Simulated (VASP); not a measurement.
# Dy3GaS2 (R-3m) in VASP: single point with PBE

Aim: the single point of Dy3GaS2 with PBE.

All numbers are computed with VASP 6.6.1; they aren't measurements. Logs are shortened: lines on timing, memory, paths and dates and some standing lists are left out, and cuts for length are marked.

## 1. The cell of the first run

The structure is trigonal, space group R-3m (No. 166). Conventional cell: a = 7.324 Å, b = 7.324 Å, c = 11.112 Å, α = 90.00°, β = 90.00°, γ = 120.00°. Within 3.7 Å of Dy (site symmetry 2/m) lie 2 S at 2.77 Å and 2 Ga at 2.81 Å and 4 Dy at 3.66 Å. Ga (site symmetry -3m) has 6 Dy at 2.81 Å and 2 S at 3.64 Å within 3.7 Å. S (site symmetry 3m) has 3 Dy at 2.77 Å and 1 Ga at 3.64 Å and 1 S at 3.83 Å within 3.9 Å.

The cell was generated, and may not be a known phase.

## 2. Single point, PBE

The input, INCAR:

```
ALGO = Normal
EDIFF = 1E-6
ENCUT = 500
GGA = PE
GGA_COMPAT = F
ISIF = 2
ISMEAR = 0
LASPH = T
LCHARG = F
LMAXMIX = 6
LREAL = F
LWAVE = F
NBANDS = 35
NELM = 200
PREC = Accurate
SIGMA = 0.2
```

The input, KPOINTS:

```
k-points
0
Gamma
  4 4 4
```

The input, POSCAR:

```
Dy3GaS2
1.0
    3.6619472360      2.1142262238      3.7039358228
   -3.6619472360      2.1142262238      3.7039358228
    0.0000000000     -4.2284524435      3.7039358252
Dy Ga S
3 1 2
Direct
    0.5000000000      0.5000000000      0.0000000000
    0.0000000000      0.5000000000      0.5000000000
    0.5000000000      0.0000000000      0.5000000000
    0.5000000000      0.5000000000      0.5000000000
    0.8276949731      0.8276949731      0.8276949731
    0.1723050269      0.1723050269      0.1723050269
```

Potentials or basis: VASP PAW PBE potentials, release 64 (Dy_3, Ga_d, S), 4f in core.

Command:

```bash
$ cat potpaw_PBE.64/Dy_3/POTCAR potpaw_PBE.64/Ga_d/POTCAR potpaw_PBE.64/S/POTCAR > POTCAR
$ mpirun -np 1 vasp_std > vasp.out
```

OUTCAR:

```text
EDIFF = 1E-6
   ENCUT = 500
   GGA = PE
   ISIF = 2
   ISMEAR = 0
   LASPH = T
   LREAL = F
   NELM = 200
   PREC = Accurate

 ion  position               nearest neighbor table
   1  0.500  0.500  0.000-   5 2.77   6 2.77   4 2.81   4 2.81   3 3.66   2 3.66   3 3.66   2 3.66

   2  0.000  0.500  0.500-   5 2.77   6 2.77   4 2.81   4 2.81   1 3.66   1 3.66   3 3.66   3 3.66

   3  0.500  0.000  0.500-   5 2.77   6 2.77   4 2.81   4 2.81   1 3.66   1 3.66   2 3.66   2 3.66

   4  0.500  0.500  0.500-   2 2.81   3 2.81   3 2.81   2 2.81   1 2.81   1 2.81
   5  0.828  0.828  0.828-   1 2.77   2 2.77   3 2.77
   6  0.172  0.172  0.172-   1 2.77   2 2.77   3 2.77

  LATTYP: Found a trigonal (rhomboedric) cell.
 ALAT       =     5.6212943940
 COS(alpha) =     0.1512466536

  Lattice vectors:

 A1 = (   3.6619472360,   2.1142262238,   3.7039358228)
 A2 = (  -3.6619472360,   2.1142262238,   3.7039358228)
 A3 = (   0.0000000000,  -4.2284524435,   3.7039358252)

Analysis of symmetry for initial positions (statically):
=====================================================================
 Subroutine PRICEL returns:
 Original cell was already a primitive cell.

 Routine SETGRP: Setting up the symmetry group for a
 trigonal (rhombohedral) supercell.

 Subroutine GETGRP returns: Found 12 space group operations
 (whereof 12 operations were pure point group operations)
 out of a pool of 12 trial point group operations.

The static configuration has the point symmetry D_3d.

Analysis of symmetry for dynamics (positions and initial velocities):
=====================================================================
 Subroutine PRICEL returns:
 Original cell was already a primitive cell.

 Routine SETGRP: Setting up the symmetry group for a
 trigonal (rhombohedral) supercell.

 Subroutine GETGRP returns: Found 12 space group operations
 (whereof 12 operations were pure point group operations)
 out of a pool of 12 trial point group operations.

The dynamic configuration has the point symmetry D_3d.

 Subroutine INISYM returns: Found 12 space group operations
 (whereof 12 operations are pure point group operations),
 and found     1 'primitive' translations

----------------------------------------------------------------------------------------

                                     Primitive cell

  volume of cell :     172.0593

  direct lattice vectors                    reciprocal lattice vectors
     3.661947236  2.114226224  3.703935823     0.136539379  0.078831047  0.089994360
    -3.661947236  2.114226224  3.703935823    -0.136539379  0.078831047  0.089994360
     0.000000000 -4.228452444  3.703935825     0.000000000 -0.157662094  0.089994360

  length of vectors
     5.621294394  5.621294394  5.621294394     0.181538758  0.181538758  0.181538758

  position of ions in fractional coordinates (direct lattice)
     0.500000000  0.500000000  1.000000000
     0.000000000  0.500000000  0.500000000
     0.500000000  0.000000000  0.500000000
     0.500000000  0.500000000  0.500000000
     0.827694973  0.827694973  0.827694973
     0.172305027  0.172305027  0.172305027

  ion indices of the primitive-cell ions
   primitive index   ion index
                 1           1
                 2           2
                 3           3
                 4           4
                 5           5
                 6           6

----------------------------------------------------------------------------------------

 KPOINTS: k-points

Automatic generation of k-mesh.
 Grid dimensions read from file:
 generate k-points for:    4    4    4

 Generating k-lattice:

  Cartesian coordinates                     Fractional coordinates (reciprocal lattice)
     0.034134845  0.019707762  0.022498590     0.250000000  0.000000000  0.000000000
    -0.034134845  0.019707762  0.022498590     0.000000000  0.250000000  0.000000000
     0.000000000 -0.039415523  0.022498590    -0.000000000 -0.000000000  0.250000000

  Length of vectors
     0.045384690  0.045384690  0.045384690

  Shift w.r.t. Gamma in fractional coordinates (k-lattice)
     0.000000000  0.000000000  0.000000000

 Subroutine IBZKPT returns following result:
 ===========================================

 Found     13 irreducible k-points:

 Following reciprocal coordinates:
            Coordinates               Weight
  0.000000  0.000000  0.000000      1.000000
  0.250000  0.000000  0.000000      6.000000
  0.500000  0.000000  0.000000      3.000000
  0.250000  0.250000  0.000000      6.000000
  0.500000  0.250000  0.000000     12.000000
 -0.250000  0.250000  0.000000      6.000000
  0.500000  0.500000  0.000000      3.000000
  0.250000  0.250000  0.250000      2.000000
  0.500000  0.250000  0.250000      6.000000
 -0.250000  0.250000  0.250000      6.000000
  0.500000  0.500000  0.250000      6.000000
 -0.250000  0.500000  0.250000      6.000000
  0.500000  0.500000  0.500000      1.000000
   k-points           NKPTS =     13   k-points in BZ     NKDIM =     13   number of bands    NBANDS=     35
   number of dos      NEDOS =    301   number of ions     NIONS =      6
   total plane-waves  NPLWV =  74088
   dimension x,y,z NGX =    42 NGY =   42 NGZ =   42
   dimension x,y,z NGXF=    84 NGYF=   84 NGZF=   84
   ions per type =               3   1   2
   NGX,Y,Z   is equivalent  to a cutoff of  12.42, 12.42, 12.42 a.u.
   NGXF,Y,Z  is equivalent  to a cutoff of  24.84, 24.84, 24.84 a.u.
 SYSTEM =  unknown system
   PREC   = accura    normal or accurate (medium, high low for compatibility)
   ISTART =      0    job   : 0-new  1-cont  2-samecut
   ICHARG =      2    charge: 1-file 2-atom 10-const
   ISPIN  =      1    spin polarized calculation?
   LNONCOLLINEAR =      F non collinear calculations
   LSORBIT =      F    spin-orbit coupling
   LASPH  =      T    aspherical Exc in radial PAW
   ENCUT  =  500.0 eV  36.75 Ry    6.06 a.u.  10.25 10.25 10.25*2*pi/ulx,y,z
   NELM   =    200;   NELMIN=  2; NELMDL= -5     # of ELM steps
   EDIFF  = 0.1E-05   stopping-criterion for ELM
   LREAL  =      F    real-space projection
   EDIFFG = 0.1E-04   stopping-criterion for IOM
   NSW    =      0    number of steps for IOM
   IBRION =     -1    ionic relax: 0-MD 1-quasi-New 2-CG
   NFREE  =      0    steps in history (QN), initial steepest desc. (CG)
   ISIF   =      2    stress and relaxation
   ISYM   =      2    0-nonsym 1-usesym 2-fastsym
   POTIM  = 0.5000    time-step for ionic-motion
   TEBEG  =    0.0;   TEEND  =   0.0 temperature during run
   PSTRESS=    0.0 pullay stress
   NELECT =      52.0000    total number of electrons
   NUPDOWN=      -1.0000    fix difference up-down
   EMIN   =  10.00;   EMAX   =-10.00  energy-range for DOS
   EFERMI =   0.00;   METHOD = LEGACY
   ISMEAR =     0;   SIGMA  =   0.20  broadening in eV -4-tet -1-fermi 0-gaus
   EFERMI_NEDOS =   21; number of points for ismear=-14 and -15
   IALGO  =     38    algorithm
   IMIX   =      4    mixing-type and parameters
     AMIX     =   0.40;   BMIX     =  1.00
     AMIX_MAG =   1.60;   BMIX_MAG =  1.00
  volume/ion in A,a.u.               =      28.68       193.52
  Fermi-wavevector in a.u.,A,eV,Ry     =   1.098626  2.076102 16.421947  1.206979
  Thomas-Fermi vector in A             =   2.235007
   LORBIT       =      0    0 simple, 1 ext, 2 COOP (PROOUT), +10 PAW based schemes
   GGA     = PE    functional components
   LHFCALC =     F    Hartree Fock is set to
   AEXX    =    0.0000 exact exchange contribution
   IVDW    =     0    specifies the selected vdW correction
   LEPSILON=     F    determine dielectric tensor
   LRPA    =     F    only Hartree local field effects (RPA)
 non-spin polarized calculation
 Gauss-broadening in eV      SIGMA  =   0.20
  energy-cutoff  :      500.00
  volume of cell :      172.06
 maximum number of plane-waves:      4399
 NGX is ok and might be reduce to    42
   NGX = 21   NGY = 21   NGZ = 21

 number of electron      51.9999967 magnetization

 Free energy of the ion-electron system (eV)
  ---------------------------------------------------
  ext. energy  EPLUGINS =         0.00000000
  ---------------------------------------------------
  free energy    TOTEN  =       -29.52425289 eV

  energy without entropy =      -29.48387531  energy(sigma->0) =      -29.50406410

 E-fermi :   3.5018     XC(G=0):  -9.1641

 val. band max:        3.2981257981   @ k =   0.2500   0.0000   0.0000
 cond. band min:       3.5971460928   @ k =   0.2500   0.2500   0.2500
 fundamental gap:      0.2990202947
 Fermi energy:         3.5018446685

 k-point     1 :       0.0000    0.0000    0.0000
  band No.  band energies     occupation
      1     -20.8476      2.00000
      2     -20.8476      2.00000
      3     -20.7210      2.00000
      4     -20.6996      2.00000
      5     -20.5140      2.00000
      6     -20.5140      2.00000
[... 27 lines left out ...]
     34       6.3775      0.00000
     35       7.0298      0.00000

 k-point     2 :       0.2500    0.0000    0.0000
  band No.  band energies     occupation
      1     -20.8444      2.00000
      2     -20.8286      2.00000
      3     -20.7362      2.00000
      4     -20.6590      2.00000
      5     -20.5195      2.00000
      6     -20.5146      2.00000
[... 27 lines left out ...]
     34       6.2079      0.00000
     35       6.5886      0.00000

 k-point     3 :       0.5000    0.0000    0.0000
  band No.  band energies     occupation
      1     -20.8417      2.00000
      2     -20.7956      2.00000
      3     -20.7652      2.00000
      4     -20.5940      2.00000
      5     -20.5329      2.00000
      6     -20.5151      2.00000
[... 27 lines left out ...]
     34       5.7720      0.00000
     35       6.4898      0.00000

 k-point     4 :       0.2500    0.2500    0.0000
  band No.  band energies     occupation
      1     -20.8484      2.00000
      2     -20.8274      2.00000
      3     -20.7337      2.00000
      4     -20.6602      2.00000
      5     -20.5287      2.00000
      6     -20.4992      2.00000
[... 27 lines left out ...]
     34       6.2061      0.00000
     35       6.3978      0.00000

 k-point     5 :       0.5000    0.2500    0.0000
  band No.  band energies     occupation
      1     -20.8410      2.00000
      2     -20.8042      2.00000
      3     -20.7593      2.00000
      4     -20.5978      2.00000
      5     -20.5396      2.00000
      6     -20.5008      2.00000
[... 27 lines left out ...]
     34       6.1671      0.00000
     35       6.2051      0.00000

 k-point     6 :      -0.2500    0.2500    0.0000
  band No.  band energies     occupation
      1     -20.8387      2.00000
      2     -20.8007      2.00000
      3     -20.7649      2.00000
      4     -20.5934      2.00000
      5     -20.5460      2.00000
      6     -20.5075      2.00000
[... 27 lines left out ...]
     34       5.9634      0.00000
     35       6.4617      0.00000

 k-point     7 :       0.5000    0.5000    0.0000
  band No.  band energies     occupation
      1     -20.8511      2.00000
      2     -20.7967      2.00000
      3     -20.7577      2.00000
      4     -20.5964      2.00000
      5     -20.5347      2.00000
      6     -20.5314      2.00000
[... 27 lines left out ...]
     34       5.5954      0.00000
     35       6.0084      0.00000

 k-point     8 :       0.2500    0.2500    0.2500
  band No.  band energies     occupation
      1     -20.8512      2.00000
      2     -20.8512      2.00000
      3     -20.7139      2.00000
      4     -20.7053      2.00000
      5     -20.5396      2.00000
      6     -20.4979      2.00000
[... 27 lines left out ...]
     34       5.9712      0.00000
     35       6.1663      0.00000

 k-point     9 :       0.5000    0.2500    0.2500
  band No.  band energies     occupation
      1     -20.8487      2.00000
      2     -20.8348      2.00000
      3     -20.7270      2.00000
      4     -20.6655      2.00000
      5     -20.5533      2.00000
      6     -20.4976      2.00000
[... 27 lines left out ...]
     34       6.0737      0.00000
     35       6.3394      0.00000

 k-point    10 :      -0.2500    0.2500    0.2500
  band No.  band energies     occupation
      1     -20.8468      2.00000
      2     -20.7977      2.00000
      3     -20.7602      2.00000
      4     -20.5975      2.00000
      5     -20.5423      2.00000
      6     -20.4976      2.00000
[... 27 lines left out ...]
     34       5.8015      0.00000
     35       6.2367      0.00000

 k-point    11 :       0.5000    0.5000    0.2500
  band No.  band energies     occupation
      1     -20.8533      2.00000
      2     -20.8344      2.00000
      3     -20.7244      2.00000
      4     -20.6668      2.00000
      5     -20.5727      2.00000
      6     -20.4981      2.00000
[... 27 lines left out ...]
     34       5.9928      0.00000
     35       6.6260      0.00000

 k-point    12 :      -0.2500    0.5000    0.2500
  band No.  band energies     occupation
      1     -20.8435      2.00000
      2     -20.8092      2.00000
      3     -20.7532      2.00000
      4     -20.6047      2.00000
      5     -20.5393      2.00000
      6     -20.5186      2.00000
[... 27 lines left out ...]
     34       5.7803      0.00000
     35       6.2011      0.00000

 k-point    13 :       0.5000    0.5000    0.5000
  band No.  band energies     occupation
      1     -20.8566      2.00000
      2     -20.8566      2.00000
      3     -20.7112      2.00000
      4     -20.7067      2.00000
      5     -20.5954      2.00000
      6     -20.4799      2.00000
[... 27 lines left out ...]
     34       6.6760      0.00000
     35       6.6762      0.00000

------------------------ aborting loop because EDIFF is reached ----------------------------------------

  FORCE on cell =-STRESS in cart. coord.  units (eV):
  Direction    XX          YY          ZZ          XY          YZ          ZX
  --------------------------------------------------------------------------------------
  -------------------------------------------------------------------------------------
  Total        0.3302907      0.3302907      0.0040586     -0.0000000     -0.0000000     -0.0000000
  in kB        3.0755916      3.0755916      0.0377924     -0.0000000     -0.0000000     -0.0000000
  external PRESSURE =       2.0629918 kB  Pullay stress =       0.0000000 kB

 VOLUME and BASIS-vectors are now :
 -----------------------------------------------------------------------------
  energy-cutoff  :      500.00
  volume of cell :      172.06
      direct lattice vectors                 reciprocal lattice vectors
     3.661947236  2.114226224  3.703935823     0.136539379  0.078831047  0.089994360
    -3.661947236  2.114226224  3.703935823    -0.136539379  0.078831047  0.089994360
     0.000000000 -4.228452444  3.703935825     0.000000000 -0.157662094  0.089994360

 POSITION                                       TOTAL-FORCE (eV/Angst)
 -----------------------------------------------------------------------------------
      0.00000      2.11423      3.70394         0.000000     -0.000000      0.000000
     -1.83097     -1.05711      3.70394        -0.000000      0.000000      0.000000
      1.83097     -1.05711      3.70394        -0.000000     -0.000000      0.000000
      0.00000      0.00000      5.55590         0.000000      0.000000      0.000000
      0.00000      0.00000      9.19719         0.000000      0.000000      0.027356
      0.00000      0.00000      1.91462         0.000000     -0.000000     -0.027356
 -----------------------------------------------------------------------------------
    total drift:                                0.000000      0.000000     -0.000000

  FREE ENERGIE OF THE ION-ELECTRON SYSTEM (eV)
  ---------------------------------------------------
  free  energy   TOTEN  =       -29.5242528885 eV

  energy  without entropy=      -29.4838753092  energy(sigma->0) =      -29.50406410
```

It took 42 s on 1 thread of AMD EPYC 9R45 (Zen 5), shared host; peak memory 0.26 GiB.

Results:

```
Free energy            : -29.5243 eV
Pressure               : 0.2 GPa
Largest force          : 0.027 eV/Å
Band gap on the k mesh : zero (bands 26 and 27 overlap by 0.05 eV)
```

Forces in eV/Å, atoms in the order of the input:
```
Dy   0.000  0.000  0.000
Dy   0.000  0.000  0.000
Dy   0.000  0.000  0.000
Ga   0.000  0.000  0.000
S    0.000  0.000  0.027
S    0.000  0.000 -0.027
```

Stress tensor (GPa, compression positive):
```
0.31 0.00 0.00
0.00 0.31 0.00
0.00 0.00 0.00
```

Levels at points of the mesh, in eV from the Fermi level:
```csv
k point,band 22,band 23,band 24,band 25,band 26,band 27,band 28,band 29,band 30,band 31
"(0.00, 0.00, 0.00)",-2.58,-2.43,-0.49,-0.49,-0.42,0.35,0.40,0.40,1.34,1.36
"(0.50, 0.00, 0.00)",-3.30,-3.17,-1.82,-0.58,0.15,0.18,0.28,0.72,1.08,1.12
"(0.50, 0.50, 0.00)",-3.12,-2.46,-1.93,-1.71,-0.51,0.36,1.19,1.31,1.31,1.32
"(0.50, 0.50, 0.50)",-3.45,-2.05,-1.95,-1.95,-1.90,0.41,0.45,0.45,2.01,2.21
```

Caveat: spin-orbit coupling is left out, which moves the levels of the heavy elements; the 4f electrons are frozen in the core, so they carry no moment and show no levels; the run has no spin polarisation. With open d or f shells a metallic result of PBE can be an artefact of self-interaction; +U or a hybrid may open a gap.

The gap in the log of VASP goes by the Fermi energy; the results here count the filled bands.